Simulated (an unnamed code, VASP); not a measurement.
One calculation of Ca3P2O8, two programs

Contents of POSCAR:

```
Ca3P2O8
1.0
    2.8108550000     -4.4600590000      0.0000000000
    2.8108550000      4.4600590000      0.0000000000
   -0.0678720000      0.0000000000      7.2334950000
Ca P O
3 2 8
Direct
    0.6882810000      0.3117190000      0.0000000000
    0.0029780000      0.9866410000      0.7270190000
    0.0133590000      0.9970220000      0.2729810000
    0.6514830000      0.3485170000      0.5000000000
    0.3473210000      0.6526790000      0.0000000000
    0.7779360000      0.6745050000      0.4940540000
    0.3254950000      0.2220640000      0.5059460000
    0.7595340000      0.2640860000      0.6805750000
    0.7359140000      0.2404660000      0.3194250000
    0.2298180000      0.7311240000      0.1715000000
    0.2688760000      0.7701820000      0.8285000000
    0.6806630000      0.7697110000      0.0084430000
    0.2302890000      0.3193370000      0.9915570000
```

Contents of INCAR.step1:

```
  ALGO = Normal
  EDIFF = 1E-4
  ENCUT = 520
  GGA = PE
  ISMEAR = -1
  LASPH = True
  LCHARG = False
  LREAL = False
  LWAVE = True
  NBANDS = 56
  NELM = 100
  PREC = Accurate
  SIGMA = 0.02
```

Contents of INCAR.step2:

```
  ALGO = Normal
  EDIFF = 1E-8
  ENCUT = 520
  ISIF = 2
  ISMEAR = -1
  ISTART = 1
  LASPH = True
  LCHARG = False
  LEFG = True
  LMIXTAU = True
  LREAL = False
  LWAVE = False
  METAGGA = R2SCAN
  NBANDS = 56
  NELM = 100
  PREC = Accurate
  SIGMA = 0.02
```

Contents of KPOINTS:

```
k-points
0
Gamma
  5 5 4
```

Input for the unnamed code:

```yaml
crystal:
  lattice:
    - [2.810855, -4.460059, 0.0]
    - [2.810855, 4.460059, 0.0]
    - [-0.067872, 0.0, 7.233495]
  atoms:
    - { symbol: Ca, position: [0.688281, 0.311719, 0.0] }
    - { symbol: Ca, position: [0.002978, 0.986641, 0.727019] }
    - { symbol: Ca, position: [0.013359, 0.997022, 0.272981] }
    - { symbol: P, position: [0.651483, 0.348517, 0.5] }
    - { symbol: P, position: [0.347321, 0.652679, 0.0] }
    - { symbol: O, position: [0.777936, 0.674505, 0.494054] }
    - { symbol: O, position: [0.325495, 0.222064, 0.505946] }
    - { symbol: O, position: [0.759534, 0.264086, 0.680575] }
    - { symbol: O, position: [0.735914, 0.240466, 0.319425] }
    - { symbol: O, position: [0.229818, 0.731124, 0.1715] }
    - { symbol: O, position: [0.268876, 0.770182, 0.8285] }
    - { symbol: O, position: [0.680663, 0.769711, 0.008443] }
    - { symbol: O, position: [0.230289, 0.319337, 0.991557] }
kpoints:
  mp_grid: { grid: [5, 5, 4] }
scf:
  occupations: { method: fermi_dirac, width: 0.02 }
hamiltonian:
  xc: r2scan
  pseudopotentials: { kind: paw }
output:
  forces: true
  stress: true
  populations: true
  efg:
    quadrupole_moments_barn: { Ca: -0.0408, O: -0.02558 }
    contact_densities: true
```

Alike in both runs: task electric field gradients; functional r2SCAN; k mesh 5 × 5 × 4; occupations fermi-dirac, width 0.02 eV; no spin polarisation.

|  | VASP | unnamed code |
| --- | --- | --- |
| version | VASP 6.6.1 | unnamed code |
| potentials or method | VASP PAW PBE potentials, release 64 (Ca_sv, P, O) | plane-wave PAW, scalar-relativistic |
| plane-wave cutoff (eV) | 520 | 500 |
| valence electrons in the cell | 88 | 88 |

VASP gave:

| Item | Value |
| --- | --- |
| gap on the k mesh at the Fermi level (eV) | 5.12 |
| pressure (GPa) | -4.1 |
| traceless stress, the component that is largest in VASP (GPa) | -0.27 |
| rms of the force components (eV/Å) | 0.285 |
| size of Vzz on the site where it differs most (V/Å²) | 30.1 |

Question: Estimate the unnamed code's values.

Answer: gap on the k mesh at the Fermi level (eV): 5.14; pressure (GPa): -4.0; traceless stress, the component that is largest in VASP (GPa): -0.26; rms of the force components (eV/Å): 0.217; size of Vzz on the site where it differs most (V/Å²): 27.0.

VASP's potentials were made for PBE, not for r2SCAN. Atom by atom the forces differ by 0.071 eV/Å (rms over components). With one functional, cell and mesh, what is left measures potentials, basis and numerics.

Run times:

|  | unnamed code | VASP |
| --- | --- | --- |
| wall time | 82 s | not given |
| run on | 1 thread | 1 core |
| processor | Arm Neoverse V2 | Intel Xeon 6975P-C (Granite Rapids) |
| launch command | `dft run input.yaml --threads 1 --pin off --max-ram 2560MiB --backend cpu --events-out ev --progress --plain --runs-dir out` | `mpirun -np 1 vasp_std > vasp.out` |

Each run was timed once on a host shared with other jobs, which can slow it. A run may also have computed things that aren't shown. The unnamed code was a development build.
